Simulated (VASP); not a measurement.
# Sr (Fm-3m) in VASP: notebook, part 2 of 2

VASP 6.6.1. The steps go on from the part before.

## 5. Single point, LDA

This run uses another cell than the first one, of 55.83 Å³/atom.

Contents of INCAR:

```
SYSTEM = Sr
PREC = Accurate
ENCUT = 500
EDIFF = 1E-6
ISMEAR = 0
SIGMA = 0.1
LREAL = .False.
LASPH = .True.
NELM = 120
ALGO = Normal
ISIF = 2
LWAVE = .False.
LCHARG = .False.
GGA = CA
NBANDS = 11
GGA_COMPAT = .False.
```

Contents of KPOINTS:

```
regular mesh
0
Gamma
  6 6 6
  0 0 0
```

Contents of POSCAR:

```
Sr
1.0
    0.0000000000      3.0336031300      3.0336031300
    3.0336031300      0.0000000000      3.0336031300
    3.0336031300      3.0336031300      0.0000000000
Sr
1
Direct
    0.0000000000      0.0000000000      0.0000000000
```

Potentials or basis: VASP PAW LDA potentials, release 64 (Sr_sv).

Started as:

```sh
cat potpaw_LDA.64/Sr_sv/POTCAR > POTCAR
mpirun -np 1 vasp_std > vasp.out
```

OUTCAR:

```text
SYSTEM = Sr
   PREC = Accurate
   ENCUT = 500
   EDIFF = 1E-6
   ISMEAR = 0
   LREAL = .False.
   LASPH = .True.
   NELM = 120
   ISIF = 2
   GGA = CA

 ion  position               nearest neighbor table
   1  0.000  0.000  0.000-

  LATTYP: Found a face centered cubic cell.
 ALAT       =     6.0672062600

  Lattice vectors:

 A1 = (   0.0000000000,   3.0336031300,   3.0336031300)
 A2 = (   3.0336031300,   0.0000000000,   3.0336031300)
 A3 = (   3.0336031300,   3.0336031300,   0.0000000000)

Analysis of symmetry for initial positions (statically):
=====================================================================
 Subroutine PRICEL returns:
 Original cell was already a primitive cell.

 Routine SETGRP: Setting up the symmetry group for a
 face centered cubic supercell.

 Subroutine GETGRP returns: Found 48 space group operations
 (whereof 48 operations were pure point group operations)
 out of a pool of 48 trial point group operations.

The static configuration has the point symmetry O_h .

Analysis of symmetry for dynamics (positions and initial velocities):
=====================================================================
 Subroutine PRICEL returns:
 Original cell was already a primitive cell.

 Routine SETGRP: Setting up the symmetry group for a
 face centered cubic supercell.

 Subroutine GETGRP returns: Found 48 space group operations
 (whereof 48 operations were pure point group operations)
 out of a pool of 48 trial point group operations.

The dynamic configuration has the point symmetry O_h .

 Subroutine INISYM returns: Found 48 space group operations
 (whereof 48 operations are pure point group operations),
 and found     1 'primitive' translations

----------------------------------------------------------------------------------------

                                     Primitive cell

[... 102 lines left out ...]
  Thomas-Fermi vector in A             =   2.048363
   LORBIT       =      0    0 simple, 1 ext, 2 COOP (PROOUT), +10 PAW based schemes
   GGA     = CA    functional components
   LHFCALC =     F    Hartree Fock is set to
   AEXX    =    0.0000 exact exchange contribution
   IVDW    =     0    specifies the selected vdW correction
   LEPSILON=     F    determine dielectric tensor
   LRPA    =     F    only Hartree local field effects (RPA)
 non-spin polarized calculation
 Gauss-broadening in eV      SIGMA  =   0.10
  energy-cutoff  :      500.00
  volume of cell :       55.83
 maximum number of plane-waves:      1435
   NGX = 15   NGY = 15   NGZ = 15

 number of electron      10.0000000 magnetization

 Free energy of the ion-electron system (eV)
  ---------------------------------------------------
  ext. energy  EPLUGINS =         0.00000000
  ---------------------------------------------------
  free energy    TOTEN  =        -1.84124080 eV

  energy without entropy =       -1.83040602  energy(sigma->0) =       -1.83582341

 E-fermi :   1.3665     XC(G=0):  -7.5075

 val. band max:        1.3206333165   @ k =  -0.3333   0.3333   0.1667
 cond. band min:       1.4134289119   @ k =  -0.3333   0.3333   0.1667
 fundamental gap:      0.0927955954
 Fermi energy:         1.3664560066

 k-point     1 :       0.0000    0.0000    0.0000
  band No.  band energies     occupation
      1     -35.1049      2.00000
      2     -17.0914      2.00000
      3     -17.0914      2.00000
      4     -17.0914      2.00000
      5      -2.2682      2.00000
      6       3.5985      0.00000
      7       3.5985      0.00000
      8       3.5985      0.00000
      9       5.0268      0.00000
     10       5.0268      0.00000
     11       8.4991      0.00000
[... 197 lines left out ...]
 k-point    16 :      -0.3333    0.5000    0.1667
  band No.  band energies     occupation
      1     -35.0870      2.00000
      2     -17.2438      2.00000
      3     -17.1889      2.00000
      4     -17.1625      2.00000
      5       1.1994      1.98187
      6       1.8151      0.00000
      7       2.1850      0.00000
      8       4.0001      0.00000
      9       6.3533      0.00000
     10       6.4721      0.00000
     11       6.6248      0.00000

------------------------ aborting loop because EDIFF is reached ----------------------------------------

  FORCE on cell =-STRESS in cart. coord.  units (eV):
  Direction    XX          YY          ZZ          XY          YZ          ZX
  --------------------------------------------------------------------------------------
  -------------------------------------------------------------------------------------
  Total       -0.5186283     -0.5186283     -0.5186283      0.0000000      0.0000000      0.0000000
  in kB      -14.8819719    -14.8819719    -14.8819719      0.0000000      0.0000000      0.0000000
  external PRESSURE =     -14.8819719 kB  Pullay stress =       0.0000000 kB

 VOLUME and BASIS-vectors are now :
 -----------------------------------------------------------------------------
  energy-cutoff  :      500.00
  volume of cell :       55.83
      direct lattice vectors                 reciprocal lattice vectors
     0.000000000  3.033603130  3.033603130    -0.164820505  0.164820505  0.164820505
     3.033603130  0.000000000  3.033603130     0.164820505 -0.164820505  0.164820505
     3.033603130  3.033603130  0.000000000     0.164820505  0.164820505 -0.164820505

 POSITION                                       TOTAL-FORCE (eV/Angst)
 -----------------------------------------------------------------------------------
      0.00000      0.00000      0.00000         0.000000     -0.000000      0.000000
 -----------------------------------------------------------------------------------
    total drift:                                0.000000      0.000000      0.000000

  FREE ENERGIE OF THE ION-ELECTRON SYSTEM (eV)
  ---------------------------------------------------
  free  energy   TOTEN  =        -1.8412407958 eV

  energy  without entropy=       -1.8304060222  energy(sigma->0) =       -1.83582341
```

OSZICAR:

```text
N       E                     dE             d eps       ncg     rms          rms(c)
DAV:   1     0.349988515339E+02    0.34999E+02   -0.45813E+03   352   0.753E+02
DAV:   2    -0.548782531753E-01   -0.35054E+02   -0.34162E+02   400   0.153E+02
DAV:   3    -0.174034415467E+01   -0.16855E+01   -0.16619E+01   528   0.240E+01
DAV:   4    -0.184082785505E+01   -0.10048E+00   -0.10019E+00   462   0.517E+00
DAV:   5    -0.184352767573E+01   -0.26998E-02   -0.26998E-02   482   0.744E-01    0.108E+01
DAV:   6    -0.184216472188E+01    0.13630E-02   -0.63621E-03   428   0.950E-01    0.605E+00
DAV:   7    -0.184127276611E+01    0.89196E-03   -0.10130E-02   373   0.117E+00    0.284E-01
DAV:   8    -0.184121906791E+01    0.53698E-04   -0.15153E-03   554   0.211E-01    0.698E-02
DAV:   9    -0.184123294629E+01   -0.13878E-04   -0.10970E-05   426   0.304E-02    0.309E-02
DAV:  10    -0.184124046497E+01   -0.75187E-05   -0.58659E-06   444   0.243E-02    0.114E-02
DAV:  11    -0.184124079580E+01   -0.33082E-06   -0.43362E-07   255   0.654E-03
   1 F= -.18412408E+01 E0= -.18358234E+01  d E =-.108348E-01
```

stdout:

```text
POSCAR found type information on POSCAR Sr
 POSCAR found :  1 types and       1 ions
 scaLAPACK will be used
 LDA part: xc-table for (Slater(with rela. corr.)+CA(PZ))
 , standard interpolation
 POSCAR, INCAR and KPOINTS ok, starting setup
 FFT: planning ... GRIDC
 FFT: planning ... GRID_SOFT
 FFT: planning ... GRID
 WAVECAR not read
 entering main loop
```

It took 3.5 s on 1 thread of Intel Xeon (Emerald Rapids), shared host; peak memory 0.15 GiB.

What came out:

- Free energy: -1.8412 eV
- Pressure: -1.5 GPa

## 6. Relaxation of cell and atoms, LDA

This run uses another cell than the first one, of 55.83 Å³/atom.

Contents of INCAR:

```
SYSTEM = Sr
  PREC = Accurate
  ENCUT = 500
  EDIFF = 1E-7
  ISMEAR = 0
  SIGMA = 0.01
  LREAL = .FALSE.
  LASPH = .TRUE.
  NELM = 120
  ALGO = Normal
  ISIF = 3
  LWAVE = .FALSE.
  LCHARG = .FALSE.
  IBRION = 2
  NSW = 100
  EDIFFG = -0.002
  GGA_COMPAT = .FALSE.
  NELMIN = 4
```

Contents of KPOINTS:

```
regular mesh
0
G
  10 10 10
  0 0 0
```

POSCAR is that of step 5.

Potentials or basis: VASP PAW LDA potentials, release 64 (Sr_sv).

Started as:

```sh
cat potpaw_LDA.64/Sr_sv/POTCAR > POTCAR
mpirun -np 1 vasp_std > vasp.out
```

OUTCAR:

```text
SYSTEM = Sr
   PREC = Accurate
   ENCUT = 500
   EDIFF = 1E-7
   ISMEAR = 0
   LREAL = .FALSE.
   LASPH = .TRUE.
   NELM = 120
   ISIF = 3
   IBRION = 2
   NSW = 100
   EDIFFG = -0.002
   NELMIN = 4

 ion  position               nearest neighbor table
   1  0.000  0.000  0.000-

  LATTYP: Found a face centered cubic cell.
 ALAT       =     6.0672062600

  Lattice vectors:

 A1 = (   0.0000000000,   3.0336031300,   3.0336031300)
 A2 = (   3.0336031300,   0.0000000000,   3.0336031300)
 A3 = (   3.0336031300,   3.0336031300,   0.0000000000)

Analysis of symmetry for initial positions (statically):
=====================================================================
 Subroutine PRICEL returns:
 Original cell was already a primitive cell.
[... 281 lines left out ...]

  energy without entropy =       -1.89687589  energy(sigma->0) =       -1.89693532

 E-fermi :   1.8930     XC(G=0):  -7.9702

 val. band max:        1.8838040497   @ k =  -0.3000   0.4000   0.2000
 cond. band min:       1.9021399124   @ k =  -0.4000   0.3000   0.0000
 fundamental gap:      0.0183358627
 Fermi energy:         1.8930102748

 k-point     1 :       0.0000    0.0000    0.0000
  band No.  band energies     occupation
      1     -34.3413      2.00000
      2     -16.2923      2.00000
      3     -16.2923      2.00000
      4     -16.2923      2.00000
      5      -1.9738      2.00000
      6       4.2531      0.00000
      7       4.2531      0.00000
      8       4.2531      0.00000
      9       5.9284      0.00000
[... 265 lines left out ...]
 k-point    24 :       0.4000    0.3000    0.0000
  band No.  band energies     occupation
      1     -34.3131      2.00000
      2     -16.5334      2.00000
      3     -16.3896      2.00000
      4     -16.3796      2.00000
      5       0.4956      2.00000
      6       2.3779      0.00000
      7       3.2813      0.00000
      8       5.6067      0.00000
      9       6.0318      0.00000

 [... further k-points ...]
[... 5 lines left out ...]
  --------------------------------------------------------------------------------------
  -------------------------------------------------------------------------------------
  Total        0.0016529      0.0016529      0.0016529      0.0000000      0.0000000     -0.0000000
  in kB        0.0547655      0.0547655      0.0547655      0.0000000      0.0000000     -0.0000000
  external PRESSURE =       0.0547655 kB  Pullay stress =       0.0000000 kB
[... 16 lines left out ...]
  FREE ENERGIE OF THE ION-ELECTRON SYSTEM (eV)
  ---------------------------------------------------
  free  energy   TOTEN  =        -1.8969947597 eV

  energy  without entropy=       -1.8968758871  energy(sigma->0) =       -1.89693532

 reached required accuracy - stopping structural energy minimisation
```

CONTCAR:

```text
Sr
   1.00000000000000
    -0.0000000000000000    2.8915900355107009    2.8915900355107009
     2.8915900355107014    0.0000000000000000    2.8915900355107009
     2.8915900355107014    2.8915900355107009    0.0000000000000000
  Sr
     1
Direct
     1.0000000000000000    1.0000000000000000    0.0000000000000000

  0.00000000E+00  0.00000000E+00  0.00000000E+00
```

It took 48 s on 1 thread of Intel Xeon 8481C, shared host; peak memory 0.18 GiB.

Results:

```
Free energy                           : -1.8970 eV
Relaxed volume                        : 48.35 Å³/atom
Relaxed cell                          : a = 4.089 Å, b = 4.089 Å, c = 4.089 Å, α = 60.00°, β = 60.00°, γ = 60.00°
Space group after relaxing (to 0.1 Å) : Fm-3m (No. 225)
Energy gained by relaxing             : 40.0 meV/atom
Ionic steps                           : 4
Pressure after relaxing               : 0.0 GPa
```

Step by step:
```csv
step,energy change (eV),largest force (eV/Å),pressure (GPa),volume (Å³)
1,0.0000,0.0000,-1.58,55.83
2,-0.0323,0.0000,-0.76,51.50
3,-0.0398,0.0000,-0.12,48.82
4,-0.0400,0.0000,0.01,48.35
```

Final structure:
```
CELL_PARAMETERS angstrom
0.00000 2.89159 2.89159
2.89159 0.00000 2.89159
2.89159 2.89159 0.00000
ATOMIC_POSITIONS crystal
Sr 0.00000 0.00000 0.00000
```

## 7. Summary

```tsv
task	cell	k mesh	smearing	pressure (GPa)
single point	a = 4.097 Å, angles 60.0°, 1 atom	12 × 12 × 12	gaussian 0.1 eV	0.0
single point	a = 4.090 Å, angles 60.0°, 1 atom	10 × 10 × 10	gaussian 0.01 eV	0.0
single point	a = 4.055 Å, angles 60.0°, 1 atom	12 × 12 × 12	gaussian 0.1 eV	0.5
single point	a = 4.290 Å, angles 60.0°, 1 atom	6 × 6 × 6	gaussian 0.1 eV	-1.5
relaxation of cell and atoms	relaxed from a = 4.290 Å, angles 60.0°, 1 atom	10 × 10 × 10	gaussian 0.01 eV	0.0
```

Alike in all rows: level LDA; potentials or basis VASP PAW LDA potentials, release 64 (Sr_sv); no spin polarisation; cutoff (eV) 500.

Absolute energies hang on the potentials; compare differences alone.
